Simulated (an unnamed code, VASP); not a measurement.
## Two plane-wave programs on La

```
La
1.0
    -2.17018    2.63773    1.93422
     2.63773   -2.17018    1.93422
     4.39889    4.39889   -1.07790
La
2
Direct
  0.04150 0.95850 0.00000
  0.70850 0.29150 0.50000
```

Alike in both runs: task single point; functional BLYP; k mesh 11 × 11 × 6; occupations fermi-dirac, width 0.1 eV; no spin polarisation.

|  | VASP | unnamed code |
| --- | --- | --- |
| version | VASP 6.6.1 | unnamed code |
| potentials or method | VASP PAW PBE potentials, release 64 (La) | plane waves (420 eV) with PAW, scalar-relativistic |
| plane-wave cutoff (eV) | 500 | 420 |
| valence electrons in the cell | 22 | 22 |

The unnamed code gave:

| Quantity | Value |
| --- | --- |
| pressure (GPa) | -0.9 |
| traceless stress, the component that is largest in VASP (GPa) | -0.06 |

Task: Estimate VASP's values.

Result: Pressure (GPa): -0.9; traceless stress, the component that is largest in VASP (GPa): -0.07.

VASP's potentials were made for PBE, not for BLYP. With one functional, cell and mesh, what is left measures potentials, basis and numerics.

Spin-orbit coupling is off throughout.
